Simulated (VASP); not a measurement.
# AlSi2N (P4/mmm) in VASP: a series of runs

AlSi2N is run at these levels: PBE; tasks: single point.

All numbers are computed with VASP 6.6.1; they aren't measurements. Logs are shortened: lines on timing, memory, paths and dates and some standing lists are left out, and cuts for length are marked.

**1. The cell of the first run**

The structure is tetragonal, space group P4/mmm (No. 123). Conventional cell: a = 3.441 Å, b = 3.441 Å, c = 4.554 Å, α = 90.00°, β = 90.00°, γ = 90.00°. Al (site symmetry 4/mmm) has 2 N at 2.28 Å and 4 Si at 2.43 Å within 3.0 Å. Si (site symmetry 4/mmm) has 2 Si at 2.28 Å and 4 Al at 2.43 Å within 3.0 Å. Si (site symmetry 4/mmm) has 2 Si at 2.28 Å and 4 N at 2.43 Å within 3.0 Å. N (site symmetry 4/mmm) has 2 Al at 2.28 Å and 4 Si at 2.43 Å within 3.0 Å.

The cell was generated, and may not be a known phase.

**2. Single point, PBE**

INCAR reads:

```
ALGO = Normal
EDIFF = 1E-6
ENCUT = 600
GGA = PE
GGA_COMPAT = False
ISIF = 2
ISMEAR = 0
LASPH = True
LCHARG = False
LREAL = False
LWAVE = False
NBANDS = 16
NELM = 120
PREC = Accurate
SIGMA = 0.2
```

KPOINTS reads:

```
k-points
0
Gamma
  5 5 4
```

POSCAR reads:

```
AlSi2N
1.0
    3.4412741545      0.0000000000      0.0000000000
    0.0000000000      3.4412741545      0.0000000000
    0.0000000000      0.0000000000      4.5538105052
Al Si N
1 2 1
Direct
    0.0000000000      0.0000000000      0.5000000000
    0.5000000000      0.5000000000      0.5000000000
    0.5000000000      0.5000000000      0.0000000000
    0.0000000000      0.0000000000      0.0000000000
```

Potentials or basis: VASP PAW PBE potentials, release 64 (Al, Si, N).

Run with:

```
$ cat potpaw_PBE.64/Al/POTCAR potpaw_PBE.64/Si/POTCAR potpaw_PBE.64/N/POTCAR > POTCAR
$ mpirun -np 1 vasp_std > vasp.out
```

OUTCAR:

```text
EDIFF = 1E-6
   ENCUT = 600
   GGA = PE
   ISIF = 2
   ISMEAR = 0
   LASPH = True
   LREAL = False
   NELM = 120
   PREC = Accurate

 ion  position               nearest neighbor table
   1  0.000  0.000  0.500-   4 2.28   4 2.28   2 2.43   2 2.43   2 2.43   2 2.43
   2  0.500  0.500  0.500-   3 2.28   3 2.28   1 2.43   1 2.43   1 2.43   1 2.43
   3  0.500  0.500  0.000-   2 2.28   2 2.28   4 2.43   4 2.43   4 2.43   4 2.43
   4  0.000  0.000  0.000-   1 2.28   1 2.28   3 2.43   3 2.43   3 2.43   3 2.43

  LATTYP: Found a simple tetragonal cell.
 ALAT       =     3.4412741545
 C/A-ratio  =     1.3232919845

  Lattice vectors:

 A1 = (   3.4412741545,   0.0000000000,   0.0000000000)
 A2 = (   0.0000000000,   3.4412741545,   0.0000000000)
 A3 = (   0.0000000000,   0.0000000000,   4.5538105052)

Analysis of symmetry for initial positions (statically):
=====================================================================
 Subroutine PRICEL returns:
 Original cell was already a primitive cell.

 Routine SETGRP: Setting up the symmetry group for a
 simple tetragonal supercell.

 Subroutine GETGRP returns: Found 16 space group operations
 (whereof 16 operations were pure point group operations)
 out of a pool of 16 trial point group operations.

The static configuration has the point symmetry D_4h.

Analysis of symmetry for dynamics (positions and initial velocities):
=====================================================================
 Subroutine PRICEL returns:
 Original cell was already a primitive cell.

 Routine SETGRP: Setting up the symmetry group for a
 simple tetragonal supercell.

 Subroutine GETGRP returns: Found 16 space group operations
 (whereof 16 operations were pure point group operations)
 out of a pool of 16 trial point group operations.

The dynamic configuration has the point symmetry D_4h.

 Subroutine INISYM returns: Found 16 space group operations
 (whereof 16 operations are pure point group operations),
 and found     1 'primitive' translations

----------------------------------------------------------------------------------------

                                     Primitive cell

  volume of cell :      53.9279

  direct lattice vectors                    reciprocal lattice vectors
     3.441274154  0.000000000  0.000000000     0.290590042  0.000000000  0.000000000
     0.000000000  3.441274154  0.000000000     0.000000000  0.290590042  0.000000000
     0.000000000  0.000000000  4.553810505     0.000000000  0.000000000  0.219596314

  length of vectors
     3.441274154  3.441274154  4.553810505     0.290590042  0.290590042  0.219596314

  position of ions in fractional coordinates (direct lattice)
     0.000000000  0.000000000  0.500000000
     0.500000000  0.500000000  0.500000000
     0.500000000  0.500000000  0.000000000
     0.000000000  0.000000000  0.000000000

  ion indices of the primitive-cell ions
   primitive index   ion index
                 1           1
                 2           2
                 3           3
                 4           4

----------------------------------------------------------------------------------------

 KPOINTS: k-points

Automatic generation of k-mesh.
 Grid dimensions read from file:
 generate k-points for:    5    5    4

 Generating k-lattice:

  Cartesian coordinates                     Fractional coordinates (reciprocal lattice)
     0.058118008  0.000000000  0.000000000     0.200000000  0.000000000  0.000000000
     0.000000000  0.058118008  0.000000000     0.000000000  0.200000000  0.000000000
     0.000000000  0.000000000  0.054899078     0.000000000  0.000000000  0.250000000

  Length of vectors
     0.058118008  0.058118008  0.054899078

  Shift w.r.t. Gamma in fractional coordinates (k-lattice)
     0.000000000  0.000000000  0.000000000

 Subroutine IBZKPT returns following result:
 ===========================================

 Found     18 irreducible k-points:

 Following reciprocal coordinates:
            Coordinates               Weight
  0.000000  0.000000  0.000000      1.000000
  0.200000  0.000000  0.000000      4.000000
  0.400000  0.000000  0.000000      4.000000
  0.200000  0.200000  0.000000      4.000000
  0.400000  0.200000  0.000000      8.000000
  0.400000  0.400000  0.000000      4.000000
[... 10 lines left out ...]
  0.400000  0.200000  0.500000      8.000000
  0.400000  0.400000  0.500000      4.000000
   k-points           NKPTS =     18   k-points in BZ     NKDIM =     18   number of bands    NBANDS=     16
   number of dos      NEDOS =    301   number of ions     NIONS =      4
   total plane-waves  NPLWV =  28224
   dimension x,y,z NGX =    28 NGY =   28 NGZ =   36
   dimension x,y,z NGXF=    56 NGYF=   56 NGZF=   72
   ions per type =               1   2   1
   NGX,Y,Z   is equivalent  to a cutoff of  13.53, 13.53, 13.14 a.u.
   NGXF,Y,Z  is equivalent  to a cutoff of  27.05, 27.05, 26.29 a.u.
 SYSTEM =  unknown system
   PREC   = accura    normal or accurate (medium, high low for compatibility)
   ISTART =      0    job   : 0-new  1-cont  2-samecut
   ICHARG =      2    charge: 1-file 2-atom 10-const
   ISPIN  =      1    spin polarized calculation?
   LNONCOLLINEAR =      F non collinear calculations
   LSORBIT =      F    spin-orbit coupling
   LASPH  =      T    aspherical Exc in radial PAW
   ENCUT  =  600.0 eV  44.10 Ry    6.64 a.u.   6.87  6.87  9.10*2*pi/ulx,y,z
   NELM   =    120;   NELMIN=  2; NELMDL= -5     # of ELM steps
   EDIFF  = 0.1E-05   stopping-criterion for ELM
   LREAL  =      F    real-space projection
   EDIFFG = 0.1E-04   stopping-criterion for IOM
   NSW    =      0    number of steps for IOM
   IBRION =     -1    ionic relax: 0-MD 1-quasi-New 2-CG
   NFREE  =      0    steps in history (QN), initial steepest desc. (CG)
   ISIF   =      2    stress and relaxation
   ISYM   =      2    0-nonsym 1-usesym 2-fastsym
   POTIM  = 0.5000    time-step for ionic-motion
   TEBEG  =    0.0;   TEEND  =   0.0 temperature during run
   PSTRESS=    0.0 pullay stress
   NELECT =      16.0000    total number of electrons
   NUPDOWN=      -1.0000    fix difference up-down
   EMIN   =  10.00;   EMAX   =-10.00  energy-range for DOS
   EFERMI =   0.00;   METHOD = LEGACY
   ISMEAR =     0;   SIGMA  =   0.20  broadening in eV -4-tet -1-fermi 0-gaus
   EFERMI_NEDOS =   21; number of points for ismear=-14 and -15
   IALGO  =     38    algorithm
   IMIX   =      4    mixing-type and parameters
     AMIX     =   0.40;   BMIX     =  1.00
     AMIX_MAG =   1.60;   BMIX_MAG =  1.00
  volume/ion in A,a.u.               =      13.48        90.98
  Fermi-wavevector in a.u.,A,eV,Ry     =   1.091885  2.063364 16.221048  1.192213
  Thomas-Fermi vector in A             =   2.228140
   LORBIT       =      0    0 simple, 1 ext, 2 COOP (PROOUT), +10 PAW based schemes
   GGA     = PE    functional components
   LHFCALC =     F    Hartree Fock is set to
   AEXX    =    0.0000 exact exchange contribution
   IVDW    =     0    specifies the selected vdW correction
   LEPSILON=     F    determine dielectric tensor
   LRPA    =     F    only Hartree local field effects (RPA)
 non-spin polarized calculation
 Gauss-broadening in eV      SIGMA  =   0.20
  energy-cutoff  :      600.00
  volume of cell :       53.93
 maximum number of plane-waves:      1814
 NGX is ok and might be reduce to    28
   NGX = 13   NGY = 13   NGZ = 19

 number of electron      16.0000001 magnetization

 Free energy of the ion-electron system (eV)
  ---------------------------------------------------
  ext. energy  EPLUGINS =         0.00000000
  ---------------------------------------------------
  free energy    TOTEN  =       -20.63974777 eV

  energy without entropy =      -20.61485201  energy(sigma->0) =      -20.62729989

 E-fermi :   8.2202     XC(G=0): -10.8247

 val. band max:        8.1731203267   @ k =   0.0000   0.0000   0.2500
 cond. band min:       8.2897178354   @ k =   0.4000   0.0000   0.2500
 fundamental gap:      0.1165975087
 Fermi energy:         8.2201716695

 k-point     1 :       0.0000    0.0000    0.0000
  band No.  band energies     occupation
      1      -6.9434      2.00000
      2      -2.0642      2.00000
      3       1.5706      2.00000
      4       3.8280      2.00000
      5       4.8046      2.00000
      6       4.8046      2.00000
[... 8 lines left out ...]
     15      14.7727      0.00000
     16      16.0969      0.00000

 k-point     2 :       0.2000    0.0000    0.0000
  band No.  band energies     occupation
      1      -6.6098      2.00000
      2      -2.1202      2.00000
      3       1.9669      2.00000
      4       2.3092      2.00000
      5       5.1541      2.00000
      6       5.6928      2.00000
[... 8 lines left out ...]
     15      15.0297      0.00000
     16      15.9416      0.00000

 k-point     3 :       0.4000    0.0000    0.0000
  band No.  band energies     occupation
      1      -5.8463      2.00000
      2      -2.7325      2.00000
      3       1.8700      2.00000
      4       3.0965      2.00000
      5       3.8956      2.00000
      6       4.8908      2.00000
[... 8 lines left out ...]
     15      16.0728      0.00000
     16      16.4354      0.00000

 k-point     4 :       0.2000    0.2000    0.0000
  band No.  band energies     occupation
      1      -6.3017      2.00000
      2      -2.0941      2.00000
      3       2.3506      2.00000
      4       2.5859      2.00000
      5       3.2089      2.00000
      6       6.2286      2.00000
[... 8 lines left out ...]
     15      14.6757      0.00000
     16      15.5966      0.00000
[... 210 lines left out ...]
 k-point    16 :       0.2000    0.2000    0.5000
  band No.  band energies     occupation
      1      -5.9073      2.00000
      2      -2.6231      2.00000
      3       0.2718      2.00000
      4       3.8263      2.00000
      5       4.2256      2.00000
      6       5.1544      2.00000
[... 8 lines left out ...]
     15      15.8728      0.00000
     16      17.2161      0.00000

 k-point    17 :       0.4000    0.2000    0.5000
  band No.  band energies     occupation
      1      -5.4106      2.00000
      2      -1.4201      2.00000
      3      -0.5218      2.00000
      4       1.5453      2.00000
      5       4.2998      2.00000
      6       5.7002      2.00000
[... 8 lines left out ...]
     15      16.9555      0.00000
     16      18.4553      0.00000

 k-point    18 :       0.4000    0.4000    0.5000
  band No.  band energies     occupation
      1      -5.0766      2.00000
      2      -0.3317      2.00000
      3       0.2534      2.00000
      4       2.4473      2.00000
      5       2.9382      2.00000
      6       3.4275      2.00000
[... 8 lines left out ...]
     15      18.2757      0.00000
     16      18.3550      0.00000

------------------------ aborting loop because EDIFF is reached ----------------------------------------

  FORCE on cell =-STRESS in cart. coord.  units (eV):
  Direction    XX          YY          ZZ          XY          YZ          ZX
  --------------------------------------------------------------------------------------
  -------------------------------------------------------------------------------------
  Total       -0.1212268     -0.1212268      0.0299147      0.0000000     -0.0000000     -0.0000000
  in kB       -3.6016026     -3.6016026      0.8887554      0.0000000     -0.0000000     -0.0000000
  external PRESSURE =      -2.1048166 kB  Pullay stress =       0.0000000 kB

 VOLUME and BASIS-vectors are now :
 -----------------------------------------------------------------------------
  energy-cutoff  :      600.00
  volume of cell :       53.93
      direct lattice vectors                 reciprocal lattice vectors
     3.441274154  0.000000000  0.000000000     0.290590042  0.000000000  0.000000000
     0.000000000  3.441274154  0.000000000     0.000000000  0.290590042  0.000000000
     0.000000000  0.000000000  4.553810505     0.000000000  0.000000000  0.219596314

 POSITION                                       TOTAL-FORCE (eV/Angst)
 -----------------------------------------------------------------------------------
      0.00000      0.00000      2.27691         0.000000      0.000000      0.000000
      1.72064      1.72064      2.27691         0.000000      0.000000      0.000000
      1.72064      1.72064      0.00000         0.000000      0.000000      0.000000
      0.00000      0.00000      0.00000         0.000000      0.000000      0.000000
 -----------------------------------------------------------------------------------
    total drift:                               -0.000000      0.000000     -0.000000

  FREE ENERGIE OF THE ION-ELECTRON SYSTEM (eV)
  ---------------------------------------------------
  free  energy   TOTEN  =       -20.6397477677 eV

  energy  without entropy=      -20.6148520120  energy(sigma->0) =      -20.62729989
```

It took 27 s on 1 thread of Intel Xeon 8259CL, shared host; peak memory 0.17 GiB.

Results:

| Item | Value |
| --- | --- |
| Free energy | -20.6397 eV |
| Pressure | -0.2 GPa |
| Band gap on the k mesh | zero (bands 8 and 9 overlap by 2.02 eV) |

Caveat: the k points lie up to 0.37 Å⁻¹ apart, too coarse for converged energies and pressures of a metal.

**3. Single point, PBE**

This run uses another cell than the first one, of 12.04 Å³/atom.

INCAR reads:

```
PREC = Accurate ; ENCUT = 600
EDIFF = 1E-6 ; ISMEAR = 0
SIGMA = 0.2 ; LREAL = F
LASPH = T ; NELM = 120
ALGO = Normal ; ISIF = 2
LWAVE = F ; LCHARG = F
GGA = PE ; NBANDS = 16
GGA_COMPAT = F
```

KPOINTS reads:

```
Automatic mesh
0
Gamma
  6 6 3
```

POSCAR reads:

```
AlSi2N
1.0
    2.6959799306      0.0000000000      0.0000000000
    0.0000000000      2.6959799306      0.0000000000
    0.0000000000      0.0000000000      6.6249544269
Al Si N
1 2 1
Direct
    0.0000000000      0.0000000000      0.0000000000
    0.5000000000      0.5000000000      0.3083709790
    0.5000000000      0.5000000000      0.6916290210
    0.0000000000      0.0000000000      0.5000000000
```

Potentials or basis: VASP PAW PBE potentials, release 64 (Al, Si, N).

Run with:

```
$ cat potpaw_PBE.64/Al/POTCAR potpaw_PBE.64/Si/POTCAR potpaw_PBE.64/N/POTCAR > POTCAR
$ mpirun -np 1 vasp_std > vasp.out
```

It took 20 s on 1 thread of Intel Xeon 8259CL, shared host; peak memory 0.18 GiB.

It converged, with:

```yaml
Free_energy: -20.1362 eV
Pressure: 0.0 GPa
Largest_force: 0.006 eV/Å
Band_gap_on_the_k_mesh: zero (bands 8 and 9 overlap by 3.72 eV)
```

Forces on the atoms (eV/Å):
```
Al   0.000  0.000  0.000
Si   0.000  0.000 -0.006
Si   0.000  0.000  0.006
N    0.000  0.000  0.000
```

Stress tensor (GPa, compression positive):
```
 0.06  0.00  0.00
 0.00  0.06  0.00
 0.00  0.00 -0.09
```

Levels at points of the mesh, in eV from the Fermi level:
```
           k point  band 5  band 6  band 7  band 8  band 9  band 10  band 11  band 12
(0.00, 0.00, 0.00)   -3.14   -2.28   -2.28    1.12    5.20     5.27     6.60     6.60
(0.50, 0.00, 0.00)   -6.23   -5.89   -1.05   -0.11    1.78     2.40     2.86     5.54
(0.50, 0.50, 0.00)   -3.86   -2.11   -2.11   -1.78   -1.78    -1.47    -1.18     0.53
```

Caveat: the k points lie up to 0.39 Å⁻¹ apart, too coarse for converged energies and pressures of a metal.

(Part 1 of 2 ends here.)

The gap in the log of VASP goes by the Fermi energy; the results here count the filled bands.